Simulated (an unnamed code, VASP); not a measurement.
One calculation of SrO, two programs

File POSCAR:

```
SrO
1.0
    1.7963443317      1.0371198835      6.2504139946
   -1.7963443317      1.0371198835      6.2504139946
    0.0000000000     -2.0742397669      6.2504139946
Sr O
2 2
Direct
    0.1244731557      0.1244731557      0.1244731557
    0.9552864318      0.9552864318      0.9552864318
    0.5404846568      0.5404846568      0.5404846568
    0.3716172475      0.3716172475      0.3716172475
```

INCAR.step1

```
SYSTEM = SrO
  PREC = Accurate
  ENCUT = 520
  ISMEAR = 0
  SIGMA = 0.02
  LREAL = .False.
  LASPH = .True.
  NELM = 60
  NBANDS = 24
  GGA = PE
  ALGO = Normal
  EDIFF = 1E-4
  LWAVE = .True.
  LCHARG = .False.
```

The input INCAR.step2:

```
SYSTEM = SrO
  PREC = Accurate
  ENCUT = 520
  EDIFF = 1E-6
  ISMEAR = 0
  SIGMA = 0.02
  LREAL = .False.
  LASPH = .True.
  NELM = 60
  ALGO = Normal
  ISIF = 2
  LWAVE = .False.
  LCHARG = .True.
  METAGGA = R2SCAN
  LMIXTAU = .True.
  LELF = .True.
  LVHAR = .True.
  NBANDS = 24
  ISTART = 1
```

The input KPOINTS:

```
regular mesh
0
Gamma
  6 6 6
  0 0 0
```

Input for the unnamed code:

```yaml
crystal:
  lattice:
    - [1.7963443317, 1.0371198835, 6.2504139946]
    - [-1.7963443317, 1.0371198835, 6.2504139946]
    - [0.0, -2.0742397669, 6.2504139946]
  atoms:
    - { symbol: Sr, position: [0.1244731557, 0.1244731557, 0.1244731557] }
    - { symbol: Sr, position: [0.9552864318, 0.9552864318, 0.9552864318] }
    - { symbol: O, position: [0.5404846568, 0.5404846568, 0.5404846568] }
    - { symbol: O, position: [0.3716172475, 0.3716172475, 0.3716172475] }
basis:
  ecutwfc: 500
kpoints:
  mp_grid: { grid: [6, 6, 6] }
  band_path:
    path:
      - [[0.0, 0.0, 0.0], [-0.5, -0.5, -0.5], [-0.5, -0.18502144, -0.81497856]]
      - [[-0.18502144, 0.18502144, -0.5], [0.0, 0.0, -0.5], [0.0, 0.0, 0.0], [0.0, 0.34251072, -0.34251072]]
      - [[-0.34251072, 0.0, -0.65748928], [-0.5, 0.0, -0.5], [0.0, 0.0, 0.0]]
    npoints: 14
hamiltonian:
  xc: r2scan
scf:
  occupations: { method: gaussian, width: 0.02 }
  n_extra_bands: 10
output:
  forces: true
  stress: true
  eigenvalues: true
  populations: true
  dos: { projected: true, de: 0.02, nscf_kmesh: { grid: [9, 9, 9] } }
  bader: true
  write_density: true
  write_potential: true
  elf: true
  volumetric_format: npy
```

Alike in both runs: task single point; functional r2SCAN; k mesh 6 × 6 × 6; occupations gaussian, width 0.02 eV; no spin polarisation.

```csv
,VASP,unnamed code
version,VASP 6.6.1,unnamed code
potentials or method,"VASP PAW PBE potentials, release 64 (Sr_sv, O)","scalar-relativistic, plane waves, PAW"
plane-wave cutoff (eV),520,500
valence electrons in the cell,32,32
```

```tsv
	VASP	unnamed code	unnamed code less VASP
gap on the k mesh at the Fermi level (eV)	3.87	3.90	+0.028
least direct gap on the mesh (eV)	3.90	3.90	0.000
pressure (GPa)	-1.4	-1.9	-0.51
traceless stress, the component that is largest in VASP (GPa)	-0.03	-0.07	-0.034
rms of the force components (eV/Å)	0.014	0.014	+0.0006
```

VASP's potentials were made for PBE, not for r2SCAN. Atom by atom the forces differ by 0.002 eV/Å (rms over components). With one functional, cell and mesh, what is left measures potentials, basis and numerics.

How long it took:

|  | unnamed code | VASP |
| --- | --- | --- |
| wall time | 67 s | not given |
| run on | 1 thread | 1 core |
| processor | Arm Neoverse V2 | Intel Xeon Platinum 8259CL (Skylake/Cascade Lake) |
| launch command | `dft run input.yaml --threads 1 --pin off --max-ram 2560MiB --backend cpu --events-out ev --progress --plain --runs-dir out` | `mpirun -np 1 vasp_std > vasp.out` |

Each run was timed once on a shared host, so it is rough. A time includes anything else that the run computed. The unnamed code was a development build. These times show the scale of the cost.
